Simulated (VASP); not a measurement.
# Fe (Im-3m) in VASP: further runs, part 2 of 2

VASP 6.6.1. Earlier steps stand in the parts before.

### Step 4. Relaxation of cell and atoms, r2SCAN

This run uses another cell than the first one, of 11.78 Å³/atom, 1.072 times its volume.

The input, POSCAR:

```
Fe
1.0
   -1.4332500000      1.4332500000      1.4332500000
    1.4332500000     -1.4332500000      1.4332500000
    1.4332500000      1.4332500000     -1.4332500000
Fe
1
Direct
    0.0000000000      0.0000000000      0.0000000000
```

The input, INCAR.step1:

```
SYSTEM = Fe
PREC = Accurate ; ENCUT = 600
ISMEAR = -1 ; SIGMA = 0.1
LREAL = .False. ; LASPH = .True.
NELM = 80 ; GGA = PE
ALGO = Normal ; EDIFF = 1E-4
LWAVE = .True. ; LCHARG = .False.
```

The input, INCAR.step2:

```
SYSTEM = Fe
PREC = Accurate ; ENCUT = 600
EDIFF = 1E-6 ; ISMEAR = -1
SIGMA = 0.1 ; LREAL = .False.
LASPH = .True. ; NELM = 80
ALGO = Normal ; ISIF = 3
LWAVE = .False. ; LCHARG = .False.
METAGGA = R2SCAN ; LMIXTAU = .True.
IBRION = 2 ; NSW = 80
EDIFFG = -0.01 ; ISTART = 1
```

The input, KPOINTS:

```
regular mesh
0
Gamma
  15 15 15
  0 0 0
```

Potentials or basis: VASP PAW PBE potentials, release 64 (Fe).

Launch:

```console
$ cat potpaw_PBE.64/Fe/POTCAR > POTCAR
$ cp INCAR.step1 INCAR
$ mpirun -np 1 vasp_std > vasp.out
$ cp INCAR.step2 INCAR
$ mpirun -np 1 vasp_std > vasp.out
```

OUTCAR:

```text
SYSTEM = Fe
   PREC = Accurate
   ENCUT = 600
   EDIFF = 1E-6
   ISMEAR = -1
   LREAL = .False.
   LASPH = .True.
   NELM = 80
   ISIF = 3
   METAGGA = R2SCAN
   IBRION = 2
   NSW = 80
   EDIFFG = -0.01
   ISTART = 1

 ion  position               nearest neighbor table
   1  0.000  0.000  0.000-

  LATTYP: Found a body centered cubic cell.
 ALAT       =     2.8665000000

  Lattice vectors:

 A1 = (  -1.4332500000,   1.4332500000,   1.4332500000)
 A2 = (   1.4332500000,  -1.4332500000,   1.4332500000)
 A3 = (   1.4332500000,   1.4332500000,  -1.4332500000)

Analysis of symmetry for initial positions (statically):
=====================================================================
 Subroutine PRICEL returns:
 Original cell was already a primitive cell.

 Routine SETGRP: Setting up the symmetry group for a
 body centered cubic supercell.

 Subroutine GETGRP returns: Found 48 space group operations
 (whereof 48 operations were pure point group operations)
 out of a pool of 48 trial point group operations.

The static configuration has the point symmetry O_h .

Analysis of symmetry for dynamics (positions and initial velocities):
=====================================================================
 Subroutine PRICEL returns:
 Original cell was already a primitive cell.

 Routine SETGRP: Setting up the symmetry group for a
 body centered cubic supercell.

 Subroutine GETGRP returns: Found 48 space group operations
 (whereof 48 operations were pure point group operations)
 out of a pool of 48 trial point group operations.

The dynamic configuration has the point symmetry O_h .

 Subroutine INISYM returns: Found 48 space group operations
 (whereof 48 operations are pure point group operations),
 and found     1 'primitive' translations

----------------------------------------------------------------------------------------

                                     Primitive cell

  volume of cell :      11.7768

  direct lattice vectors                    reciprocal lattice vectors
    -1.433250000  1.433250000  1.433250000     0.000000000  0.348857492  0.348857492
     1.433250000 -1.433250000  1.433250000     0.348857492  0.000000000  0.348857492
     1.433250000  1.433250000 -1.433250000     0.348857492  0.348857492  0.000000000

  length of vectors
     2.482461820  2.482461820  2.482461820     0.493358996  0.493358996  0.493358996

  position of ions in fractional coordinates (direct lattice)
     0.000000000  0.000000000  0.000000000

  ion indices of the primitive-cell ions
   primitive index   ion index
                 1           1

----------------------------------------------------------------------------------------

 KPOINTS: regular mesh

Automatic generation of k-mesh.
 Grid dimensions read from file:
 generate k-points for:   15   15   15

 Generating k-lattice:

  Cartesian coordinates                     Fractional coordinates (reciprocal lattice)
     0.000000000  0.023257166  0.023257166     0.066666667  0.000000000  0.000000000
     0.023257166  0.000000000  0.023257166     0.000000000  0.066666667  0.000000000
     0.023257166  0.023257166  0.000000000     0.000000000  0.000000000  0.066666667

  Length of vectors
     0.032890600  0.032890600  0.032890600

  Shift w.r.t. Gamma in fractional coordinates (k-lattice)
     0.000000000  0.000000000  0.000000000

 Subroutine IBZKPT returns following result:
 ===========================================

 Found    120 irreducible k-points:

 Following reciprocal coordinates:
            Coordinates               Weight
  0.000000  0.000000  0.000000      1.000000
  0.066667  0.000000  0.000000     12.000000
  0.133333  0.000000  0.000000     12.000000
  0.200000  0.000000  0.000000     12.000000
  0.266667  0.000000  0.000000     12.000000
  0.333333  0.000000  0.000000     12.000000
[... 16 lines left out ...]
  0.333333  0.200000  0.000000     48.000000
  0.400000  0.200000  0.000000     24.000000
 [... further k-points ...]
   k-points           NKPTS =    120   k-points in BZ     NKDIM =    120   number of bands    NBANDS=      8
   number of dos      NEDOS =    301   number of ions     NIONS =      1
   total plane-waves  NPLWV =   8000
   dimension x,y,z NGX =    20 NGY =   20 NGZ =   20
   dimension x,y,z NGXF=    40 NGYF=   40 NGZF=   40
   ions per type =               1
   NGX,Y,Z   is equivalent  to a cutoff of  13.39, 13.39, 13.39 a.u.
   NGXF,Y,Z  is equivalent  to a cutoff of  26.79, 26.79, 26.79 a.u.
 SYSTEM =  Fe
   PREC   = accura    normal or accurate (medium, high low for compatibility)
   ISTART =      1    job   : 0-new  1-cont  2-samecut
   ICHARG =      0    charge: 1-file 2-atom 10-const
   ISPIN  =      1    spin polarized calculation?
   LNONCOLLINEAR =      F non collinear calculations
   LSORBIT =      F    spin-orbit coupling
   LASPH  =      T    aspherical Exc in radial PAW
   ENCUT  =  600.0 eV  44.10 Ry    6.64 a.u.   4.96  4.96  4.96*2*pi/ulx,y,z
   NELM   =     80;   NELMIN=  2; NELMDL=  0     # of ELM steps
   EDIFF  = 0.1E-05   stopping-criterion for ELM
   LREAL  =      F    real-space projection
   EDIFFG = -.1E-01   stopping-criterion for IOM
   NSW    =     80    number of steps for IOM
   IBRION =      2    ionic relax: 0-MD 1-quasi-New 2-CG
   NFREE  =      1    steps in history (QN), initial steepest desc. (CG)
   ISIF   =      3    stress and relaxation
   ISYM   =      2    0-nonsym 1-usesym 2-fastsym
   POTIM  = 0.5000    time-step for ionic-motion
   TEBEG  =    0.0;   TEEND  =   0.0 temperature during run
   PSTRESS=    0.0 pullay stress
   NELECT =       8.0000    total number of electrons
   NUPDOWN=      -1.0000    fix difference up-down
   EMIN   =  10.00;   EMAX   =-10.00  energy-range for DOS
   EFERMI =   0.00;   METHOD = LEGACY
   ISMEAR =    -1;   SIGMA  =   0.10  broadening in eV -4-tet -1-fermi 0-gaus
   EFERMI_NEDOS =   21; number of points for ismear=-14 and -15
   IALGO  =     38    algorithm
   IMIX   =      4    mixing-type and parameters
     AMIX     =   0.40;   BMIX     =  1.00
     AMIX_MAG =   1.60;   BMIX_MAG =  1.00
  volume/ion in A,a.u.               =      11.78        79.47
  Fermi-wavevector in a.u.,A,eV,Ry     =   1.439117  2.719537 28.178465  2.071059
  Thomas-Fermi vector in A             =   2.558009
   LORBIT       =      0    0 simple, 1 ext, 2 COOP (PROOUT), +10 PAW based schemes
   METAGGA = R2SCAN    functional components
   LHFCALC =     F    Hartree Fock is set to
   AEXX    =    0.0000 exact exchange contribution
   IVDW    =     0    specifies the selected vdW correction
   LEPSILON=     F    determine dielectric tensor
   LRPA    =     F    only Hartree local field effects (RPA)
 conjugate gradient relaxation of ions
 non-spin polarized calculation
  energy-cutoff  :      600.00
  volume of cell :       11.78
 maximum number of plane-waves:       406
   NGX =  9   NGY =  9   NGZ =  9

--------------------------------------- Ionic step        1  -------------------------------------------

 number of electron       7.9999997 magnetization

 Free energy of the ion-electron system (eV)
  ---------------------------------------------------
  ext. energy  EPLUGINS =         0.00000000
  ---------------------------------------------------
  free energy    TOTEN  =       -13.17594877 eV

  energy without entropy =      -13.06179223  energy(sigma->0) =      -13.11887050

------------------------ aborting loop because EDIFF is reached ----------------------------------------

  FORCE on cell =-STRESS in cart. coord.  units (eV):
  Direction    XX          YY          ZZ          XY          YZ          ZX
  --------------------------------------------------------------------------------------
  -------------------------------------------------------------------------------------
  Total       -2.2250042     -2.2250042     -2.2250042     -0.0000000      0.0000000     -0.0000000
  in kB     -302.7021973   -302.7021973   -302.7021973     -0.0000000      0.0000000     -0.0000000
  external PRESSURE =    -302.7021973 kB  Pullay stress =       0.0000000 kB
[... 197 lines left out ...]
--------------------------------------- Ionic step        7  -------------------------------------------

 number of electron       7.9999998 magnetization

 Free energy of the ion-electron system (eV)
  ---------------------------------------------------
  ext. energy  EPLUGINS =         0.00000000
  ---------------------------------------------------
  free energy    TOTEN  =       -13.34780516 eV

  energy without entropy =      -13.25500172  energy(sigma->0) =      -13.30140344

 E-fermi :   6.9525     XC(G=0): -15.0242

 val. band max:        6.9497301041   @ k =  -0.4000  -0.4000   0.1333
 cond. band min:       6.9527670633   @ k =  -0.3333  -0.4000   0.0667
 fundamental gap:      0.0030369593
 Fermi energy:         6.9524617113

 k-point     1 :       0.0000    0.0000    0.0000
  band No.  band energies     occupation
      1      -2.6387      2.00000
      2       4.9455      2.00000
      3       4.9455      2.00000
      4       4.9455      2.00000
      5       6.9487      1.01883
      6       6.9487      1.01882
      7      34.1036      0.00000
      8      34.1036      0.00000
[... 243 lines left out ...]
 k-point    24 :       0.4000    0.2000    0.0000
  band No.  band energies     occupation
      1       2.4761      2.00000
      2       3.6266      2.00000
      3       4.8073      2.00000
      4       6.8592      1.43541
      5       7.4163      0.01915
      6      11.7178      0.00000
      7      16.1708      0.00000
      8      21.5909      0.00000

 [... further k-points ...]
[... 5 lines left out ...]
  --------------------------------------------------------------------------------------
  -------------------------------------------------------------------------------------
  Total        0.0034531      0.0034531      0.0034531     -0.0000000      0.0000000     -0.0000000
  in kB        0.5428926      0.5428926      0.5428926     -0.0000000      0.0000000     -0.0000000
  external PRESSURE =       0.5428926 kB  Pullay stress =       0.0000000 kB
[... 16 lines left out ...]
  FREE ENERGIE OF THE ION-ELECTRON SYSTEM (eV)
  ---------------------------------------------------
  free  energy   TOTEN  =       -13.3478051614 eV

  energy  without entropy=      -13.2550017209  energy(sigma->0) =      -13.30140344

 reached required accuracy - stopping structural energy minimisation
```

Run time: 3 min. Hardware: 1 thread of AMD EPYC 9R45 (Zen 5), shared host; peak memory 0.12 GiB.

Results:

```yaml
Free_energy: -13.3478 eV
Relaxed_volume: 10.19 Å³/atom
Relaxed_cell: a = 2.366 Å, b = 2.366 Å, c = 2.366 Å, α = 109.47°, β = 109.47°, γ = 109.47°
Space_group_after_relaxing_to_0.05_Å: Im-3m (No. 229)
Energy_gained_by_relaxing: 171.9 meV/atom
Ionic_steps: 7
Pressure_after_relaxing: 0.1 GPa
Band_gap_on_the_k_mesh: zero (band 4 reaches 7.88 eV, above the bottom of band 5 at 5.87 eV)
```

Step by step:
```tsv
step	energy change (eV)	largest force (eV/Å)	pressure (GPa)	volume (Å³)
1	0.0000	0.0000	-30.27	11.78
2	0.2538	0.0000	90.24	8.38
3	-0.1714	0.0000	-2.09	10.27
4	-0.1718	0.0000	-0.54	10.21
5	-0.1718	0.0000	0.31	10.18
6	-0.1718	0.0000	-0.45	10.21
7	-0.1719	0.0000	0.05	10.19
```

Final structure:
```
CELL_PARAMETERS angstrom
-1.36579 1.36579 1.36579
1.36579 -1.36579 1.36579
1.36579 1.36579 -1.36579
ATOMIC_POSITIONS crystal
Fe 0.00000 0.00000 0.00000
```

Caveat: the PAW data sets were made with another functional, which shifts forces and pressure a little; the volume moved by -13 % from the deposited cell, more than functionals usually miss; the run has no spin polarisation. Spin polarisation is off, so any magnetic state and its effect on volume and gap are missing.

### Step 5. The runs side by side

```tsv
task	cell	k mesh	cutoff (eV)	gap on the mesh (eV)	pressure (GPa)
single point	a = 2.426 Å, angles 109.5°, 1 atom	26 × 26 × 26	520	none	-18.4
single point	a = 2.455 Å, angles 109.5°, 1 atom	26 × 26 × 26	520	none	-25.1
relaxation of cell and atoms	relaxed from a = 2.482 Å, angles 109.5°, 1 atom	15 × 15 × 15	600	none	0.1
```

Alike in all rows: level r2SCAN; potentials or basis VASP PAW PBE potentials, release 64 (Fe); no spin polarisation; smearing fermi-dirac 0.1 eV.

Caveats: the PAW data sets were made with another functional, which shifts forces and pressure a little; the run has no spin polarisation; the volume moved by -13 % from the deposited cell, more than functionals usually miss (some runs).

Total energies depend on the potentials used, so only differences within one code and one set of settings carry meaning.
